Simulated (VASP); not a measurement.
# As (R-3m) in VASP: a series of runs

The runs below take As through single point, with LDA.

All numbers are computed with VASP 6.6.1; they aren't measurements. Logs are shortened: lines on timing, memory, paths and dates and some standing lists are left out, and cuts for length are marked.

## 1. The cell of the first run

The structure is trigonal, space group R-3m (No. 166). The conventional cell has a = 3.765 Å, b = 3.765 Å, c = 9.962 Å, α = 90.00°, β = 90.00°, γ = 120.00°. Within 3.3 Å of As (site symmetry 3m) lie 6 As at 2.52 to 2.99 Å.

## 2. Single point, LDA

File INCAR:

```
SYSTEM = As
ALGO = Normal ; EDIFF = 1E-6
ENCUT = 500 ; GGA_COMPAT = .FALSE.
ISIF = 2 ; ISMEAR = -1
LASPH = .TRUE. ; LCHARG = .TRUE.
LELF = .TRUE. ; LREAL = .FALSE.
LVHAR = .TRUE. ; LWAVE = .FALSE.
NBANDS = 12 ; NELM = 120
PREC = Accurate ; SIGMA = 0.02
```

File KPOINTS:

```
k-points
0
G
  8 8 8
  0 0 0
```

File POSCAR:

```
As
1.0
    1.8825594490      1.0868963622      3.3207855902
   -1.8825594490      1.0868963622      3.3207855902
    0.0000000000     -2.1737922518      3.3207857449
As
2
Direct
    0.7697968784      0.7697968784      0.7697968784
    0.2302031216      0.2302031216      0.2302031216
```

Potentials or basis: VASP PAW LDA potentials, release 64 (As).

Launch:

```console
$ cat potpaw_LDA.64/As/POTCAR > POTCAR
$ mpirun -np 1 vasp_std > vasp.out
```

OUTCAR:

```text
SYSTEM = As
   EDIFF = 1E-6
   ENCUT = 500
   ISIF = 2
   ISMEAR = -1
   LASPH = .TRUE.
   LREAL = .FALSE.
   NELM = 120
   PREC = Accurate

 ion  position               nearest neighbor table
   1  0.770  0.770  0.770-   2 2.52   2 2.52   2 2.52
   2  0.230  0.230  0.230-   1 2.52   1 2.52   1 2.52

  LATTYP: Found a trigonal (rhomboedric) cell.
 ALAT       =     3.9690037437
 COS(alpha) =     0.5500498740

  Lattice vectors:

 A1 = (   1.8825594490,   1.0868963622,   3.3207855902)
 A2 = (  -1.8825594490,   1.0868963622,   3.3207855902)
 A3 = (   0.0000000000,  -2.1737922518,   3.3207857449)

Analysis of symmetry for initial positions (statically):
=====================================================================
 Subroutine PRICEL returns:
 Original cell was already a primitive cell.

 Routine SETGRP: Setting up the symmetry group for a
 trigonal (rhombohedral) supercell.

 Subroutine GETGRP returns: Found 12 space group operations
 (whereof 12 operations were pure point group operations)
 out of a pool of 12 trial point group operations.

The static configuration has the point symmetry D_3d.

Analysis of symmetry for dynamics (positions and initial velocities):
=====================================================================
 Subroutine PRICEL returns:
 Original cell was already a primitive cell.

 Routine SETGRP: Setting up the symmetry group for a
 trigonal (rhombohedral) supercell.

 Subroutine GETGRP returns: Found 12 space group operations
 (whereof 12 operations were pure point group operations)
 out of a pool of 12 trial point group operations.

The dynamic configuration has the point symmetry D_3d.

 Subroutine INISYM returns: Found 12 space group operations
 (whereof 12 operations are pure point group operations),
 and found     1 'primitive' translations

----------------------------------------------------------------------------------------

                                     Primitive cell

  volume of cell :      40.7689

  direct lattice vectors                    reciprocal lattice vectors
     1.882559449  1.086896362  3.320785590     0.265595862  0.153341847  0.100377846
    -1.882559449  1.086896362  3.320785590    -0.265595862  0.153341847  0.100377846
     0.000000000 -2.173792252  3.320785745     0.000000000 -0.306683680  0.100377868

  length of vectors
     3.969003744  3.969003744  3.969003744     0.322692727  0.322692727  0.322692727

  position of ions in fractional coordinates (direct lattice)
     0.769796878  0.769796878  0.769796878
     0.230203122  0.230203122  0.230203122

  ion indices of the primitive-cell ions
   primitive index   ion index
                 1           1
                 2           2

----------------------------------------------------------------------------------------

 KPOINTS: k-points

Automatic generation of k-mesh.
 Grid dimensions read from file:
 generate k-points for:    8    8    8

 Generating k-lattice:

  Cartesian coordinates                     Fractional coordinates (reciprocal lattice)
     0.033199483  0.019167731  0.012547231     0.125000000 -0.000000000  0.000000000
    -0.033199483  0.019167731  0.012547231    -0.000000000  0.125000000  0.000000000
     0.000000000 -0.038335460  0.012547233     0.000000000  0.000000000  0.125000000

  Length of vectors
     0.040336591  0.040336591  0.040336591

  Shift w.r.t. Gamma in fractional coordinates (k-lattice)
     0.000000000  0.000000000  0.000000000

 Subroutine IBZKPT returns following result:
 ===========================================

 Found     65 irreducible k-points:

 Following reciprocal coordinates:
            Coordinates               Weight
  0.000000  0.000000  0.000000      1.000000
  0.125000  0.000000  0.000000      6.000000
  0.250000  0.000000  0.000000      6.000000
  0.375000  0.000000 -0.000000      6.000000
  0.500000  0.000000  0.000000      3.000000
  0.125000  0.125000  0.000000      6.000000
[... 16 lines left out ...]
  0.250000  0.125000  0.125000      6.000000
  0.375000  0.125000  0.125000      6.000000
 [... further k-points ...]
   k-points           NKPTS =     65   k-points in BZ     NKDIM =     65   number of bands    NBANDS=     12
   number of dos      NEDOS =    301   number of ions     NIONS =      2
   total plane-waves  NPLWV =  27000
   dimension x,y,z NGX =    30 NGY =   30 NGZ =   30
   dimension x,y,z NGXF=    60 NGYF=   60 NGZF=   60
   ions per type =               2
   NGX,Y,Z   is equivalent  to a cutoff of  12.57, 12.57, 12.57 a.u.
   NGXF,Y,Z  is equivalent  to a cutoff of  25.13, 25.13, 25.13 a.u.
 SYSTEM =  As
   PREC   = accura    normal or accurate (medium, high low for compatibility)
   ISTART =      0    job   : 0-new  1-cont  2-samecut
   ICHARG =      2    charge: 1-file 2-atom 10-const
   ISPIN  =      1    spin polarized calculation?
   LNONCOLLINEAR =      F non collinear calculations
   LSORBIT =      F    spin-orbit coupling
   LASPH  =      T    aspherical Exc in radial PAW
   ENCUT  =  500.0 eV  36.75 Ry    6.06 a.u.   7.24  7.24  7.24*2*pi/ulx,y,z
   NELM   =    120;   NELMIN=  2; NELMDL= -5     # of ELM steps
   EDIFF  = 0.1E-05   stopping-criterion for ELM
   LREAL  =      F    real-space projection
   EDIFFG = 0.1E-04   stopping-criterion for IOM
   NSW    =      0    number of steps for IOM
   IBRION =     -1    ionic relax: 0-MD 1-quasi-New 2-CG
   NFREE  =      0    steps in history (QN), initial steepest desc. (CG)
   ISIF   =      2    stress and relaxation
   ISYM   =      2    0-nonsym 1-usesym 2-fastsym
   POTIM  = 0.5000    time-step for ionic-motion
   TEBEG  =    0.0;   TEEND  =   0.0 temperature during run
   PSTRESS=    0.0 pullay stress
   NELECT =      10.0000    total number of electrons
   NUPDOWN=      -1.0000    fix difference up-down
   EMIN   =  10.00;   EMAX   =-10.00  energy-range for DOS
   EFERMI =   0.00;   METHOD = LEGACY
   ISMEAR =    -1;   SIGMA  =   0.02  broadening in eV -4-tet -1-fermi 0-gaus
   EFERMI_NEDOS =   21; number of points for ismear=-14 and -15
   IALGO  =     38    algorithm
   IMIX   =      4    mixing-type and parameters
     AMIX     =   0.40;   BMIX     =  1.00
     AMIX_MAG =   1.60;   BMIX_MAG =  1.00
  volume/ion in A,a.u.               =      20.38       137.56
  Fermi-wavevector in a.u.,A,eV,Ry     =   1.024783  1.936559 14.288567  1.050180
  Thomas-Fermi vector in A             =   2.158588
   LORBIT       =      0    0 simple, 1 ext, 2 COOP (PROOUT), +10 PAW based schemes
   GGA     = CA    functional components
   LHFCALC =     F    Hartree Fock is set to
   AEXX    =    0.0000 exact exchange contribution
   IVDW    =     0    specifies the selected vdW correction
   LEPSILON=     F    determine dielectric tensor
   LRPA    =     F    only Hartree local field effects (RPA)
 non-spin polarized calculation
  energy-cutoff  :      500.00
  volume of cell :       40.77
 maximum number of plane-waves:      1060
 NGX is ok and might be reduce to    30

 number of electron      10.0000001 magnetization

 Free energy of the ion-electron system (eV)
  ---------------------------------------------------
  ext. energy  EPLUGINS =         0.00000000
  ---------------------------------------------------
  free energy    TOTEN  =       -10.79596693 eV

  energy without entropy =      -10.79550556  energy(sigma->0) =      -10.79573625

 E-fermi :   6.1022     XC(G=0): -10.4135

 val. band max:        6.0951128974   @ k =   0.3750   0.1250   0.1250
 cond. band min:       6.2459349604   @ k =   0.3750   0.1250   0.1250
 fundamental gap:      0.1508220630
 Fermi energy:         6.1022397092

 k-point     1 :       0.0000    0.0000    0.0000
  band No.  band energies     occupation
      1      -9.3363      2.00000
      2       0.5244      2.00000
      3       3.6493      2.00000
      4       3.8570      2.00000
      5       3.8570      2.00000
      6       8.1213      0.00000
      7       9.1686      0.00000
      8       9.1686      0.00000
      9      12.4628      0.00000
     10      12.4628      0.00000
     11      12.9343      0.00000
     12      14.5979      0.00000

 k-point     2 :       0.1250    0.0000    0.0000
  band No.  band energies     occupation
      1      -9.1213      2.00000
      2      -0.3713      2.00000
      3       3.6275      2.00000
      4       3.7611      2.00000
      5       4.1538      2.00000
      6       8.1703      0.00000
      7       8.7338      0.00000
      8       8.8059      0.00000
      9      11.6844      0.00000
     10      12.4148      0.00000
     11      12.4605      0.00000
     12      15.9320      0.00000

 k-point     3 :       0.2500    0.0000    0.0000
  band No.  band energies     occupation
      1      -8.4832      2.00000
      2      -2.1796      2.00000
      3       3.5285      2.00000
      4       3.5698      2.00000
      5       4.6729      2.00000
      6       7.4389      0.00000
      7       7.7943      0.00000
      8       7.9207      0.00000
      9      12.1136      0.00000
     10      12.8569      0.00000
     11      13.5226      0.00000
     12      18.5455      0.00000
[... 286 lines left out ...]
 k-point    23 :       0.2500    0.1250    0.1250
  band No.  band energies     occupation
      1      -8.8450      2.00000
      2      -1.3477      2.00000
      3       2.6143      2.00000
      4       4.1391      2.00000
      5       5.3830      2.00000
      6       7.3676      0.00000
      7       7.5915      0.00000
      8       9.4281      0.00000
      9      12.1024      0.00000
     10      12.5644      0.00000
     11      13.6692      0.00000
     12      15.4238      0.00000

 k-point    24 :       0.3750    0.1250    0.1250
  band No.  band energies     occupation
      1      -8.1108      2.00000
      2      -2.8139      2.00000
      3       1.8440      2.00000
      4       3.9042      2.00000
      5       6.0951      1.17631
      6       6.2459      0.00151
      7       7.0679      0.00000
      8       9.6909      0.00000
      9      12.1588      0.00000
     10      13.5178      0.00000
     11      15.0886      0.00000
     12      17.2976      0.00000

 [... further k-points ...]

------------------------ aborting loop because EDIFF is reached ----------------------------------------

  FORCE on cell =-STRESS in cart. coord.  units (eV):
  Direction    XX          YY          ZZ          XY          YZ          ZX
  --------------------------------------------------------------------------------------
  -------------------------------------------------------------------------------------
  Total        0.1396656      0.1396656      0.0902442     -0.0000000     -0.0000000      0.0000000
  in kB        5.4887220      5.4887220      3.5465072     -0.0000000     -0.0000001      0.0000000
  external PRESSURE =       4.8413170 kB  Pullay stress =       0.0000000 kB

 VOLUME and BASIS-vectors are now :
 -----------------------------------------------------------------------------
  energy-cutoff  :      500.00
  volume of cell :       40.77
      direct lattice vectors                 reciprocal lattice vectors
     1.882559449  1.086896362  3.320785590     0.265595862  0.153341847  0.100377846
    -1.882559449  1.086896362  3.320785590    -0.265595862  0.153341847  0.100377846
     0.000000000 -2.173792252  3.320785745     0.000000000 -0.306683680  0.100377868

 POSITION                                       TOTAL-FORCE (eV/Angst)
 -----------------------------------------------------------------------------------
      0.00000      0.00000      7.66899         0.000000     -0.000000     -0.056830
      0.00000      0.00000      2.29337         0.000000      0.000000      0.056830
 -----------------------------------------------------------------------------------
    total drift:                               -0.000000     -0.000000      0.000000

  FREE ENERGIE OF THE ION-ELECTRON SYSTEM (eV)
  ---------------------------------------------------
  free  energy   TOTEN  =       -10.7959669348 eV

  energy  without entropy=      -10.7955055636  energy(sigma->0) =      -10.79573625
```

Run time: 20 s. Hardware: 1 thread of Intel Xeon 8481C, shared host; peak memory 0.16 GiB.

Results:

| Item | Value |
| --- | --- |
| Free energy | -10.7960 eV |
| Pressure | 0.5 GPa |
| Largest force | 0.057 eV/Å |
| Band gap on the k mesh | zero (bands 5 and 6 overlap by 0.37 eV) |

Forces in eV/Å, atoms in the order of the input:
```
As   0.000  0.000 -0.057
As   0.000  0.000  0.057
```

## 3. Single point, LDA

This run uses another cell than the first one, of 20.18 Å³/atom.

File INCAR:

```
SYSTEM = As
PREC = Accurate
ENCUT = 500
EDIFF = 1E-6
ISMEAR = -1
SIGMA = 0.02
LREAL = .False.
LASPH = .True.
NELM = 120
ALGO = Normal
ISIF = 2
LWAVE = .False.
LCHARG = .False.
NBANDS = 12
GGA_COMPAT = .False.
```

File KPOINTS:

```
Automatic mesh
0
Gamma
  8 8 8
  0 0 0
```

File POSCAR:

```
As
1.0
    1.8762632166      1.0832612301      3.3096792010
   -1.8762632166      1.0832612301      3.3096792010
    0.0000000000     -2.1665219893      3.3096793551
As
2
Direct
    0.7697968784      0.7697968784      0.7697968784
    0.2302031216      0.2302031216      0.2302031216
```

Potentials or basis: VASP PAW LDA potentials, release 64 (As).

Launch:

```console
$ cat potpaw_LDA.64/As/POTCAR > POTCAR
$ mpirun -np 1 vasp_std > vasp.out
```

Wall time 21 s (1 thread of Intel Xeon 8481C, shared host); peak memory 0.16 GiB.

The run converged. Its results:

| Item | Value |
| --- | --- |
| Free energy | -10.7936 eV |
| Pressure | 1.4 GPa |
| Largest force | 0.116 eV/Å |
| Band gap on the k mesh | zero (bands 5 and 6 overlap by 0.37 eV) |

Forces on the atoms (eV/Å):
```
As   0.000  0.000 -0.116
As   0.000  0.000  0.116
```

Stress tensor (GPa, compression positive):
```
1.53 0.00 0.00
0.00 1.53 0.00
0.00 0.00 1.10
```

Levels at points of the mesh, in eV from the Fermi level:
```csv
k point,band 3,band 4,band 5,band 6,band 7,band 8
"(0.00, 0.00, 0.00)",-2.49,-2.28,-2.28,2.01,3.08,3.08
"(0.50, 0.00, 0.00)",-2.77,-2.51,-0.44,-0.38,0.18,0.75
"(0.50, 0.50, 0.00)",-6.63,-4.59,-4.58,1.36,5.80,6.77
"(0.50, 0.50, 0.50)",-1.91,-1.91,-0.81,0.18,0.18,1.50
```

The gap in the log of VASP goes by the Fermi energy; the results here count the filled bands.